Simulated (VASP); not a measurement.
Wanted: the native input for a VASP 6.6.1 run.

```yaml
Task: single point
Functional: PBEsol
Potentials_or_basis: VASP PAW PBE potentials, release 64 (Ti_sv, Si)
Cutoff: 520 eV
k_mesh: 18 × 18 × 12
Occupations: gaussian, width 0.15 eV
Spin: no spin polarisation
Dipole_correction: no
Further_INCAR_settings: ALGO = Normal; EDIFF = 1e-07; NBANDS = 15
```

The structure of TiSi lies in POSCAR:

```
TiSi
1.0
    1.8434206700     -2.1493883600      0.0000000000
    1.8434206700      2.1493883600      0.0000000000
    0.0000000000      0.0000000000      3.6898159800
Ti Si
1 1
Direct
    0.5000000000      0.5000000000      0.0000000000
    0.0000000000      0.0000000000      0.5000000000
```

This cell differs from its parent crystal: strain +0.015 along x and y, -0.030 along z.

The input as run:

INCAR

```
PREC     = Accurate       # precision mode
ENCUT    = 520            # plane-wave cutoff, eV
EDIFF    = 1E-7           # SCF threshold, eV
ISMEAR   = 0              # smearing method
SIGMA    = 0.15           # smearing width, eV
LREAL    = F              # projectors in reciprocal space
LASPH    = T              # aspherical terms in the spheres
NELM     = 100            # most SCF steps
ALGO     = Normal         # electronic algorithm
ISIF     = 2              # what is computed and relaxed
LWAVE    = F              # write WAVECAR
LCHARG   = F              # write CHGCAR
GGA      = PS             # functional
NBANDS   = 15             # bands
```

KPOINTS

```
Automatic mesh
0
Gamma
  18 18 12
```

Potentials or basis: VASP PAW PBE potentials, release 64 (Ti_sv, Si).

Command:

```console
$ cat potpaw_PBE.64/Ti_sv/POTCAR potpaw_PBE.64/Si/POTCAR > POTCAR
$ mpirun -np 1 vasp_std > vasp.out
```

It gave:

```json
{
 "Pressure": "-3.2 GPa",
 "Band gap on the k mesh": "zero (bands 8 and 9 overlap by 1.39 eV)"
}
```

Caveat: the cell differs from its parent crystal (strain +0.015 along x and y, -0.030 along z); the stress differs along the axes, from -5 to 0 GPa; the PAW data sets were made with another functional, which shifts forces and pressure a little.

Run time: 80 s on 1 thread of Intel(R) Xeon(R) 6975P-C (Granite Rapids), on a shared host, peak memory 0.37 GiB.
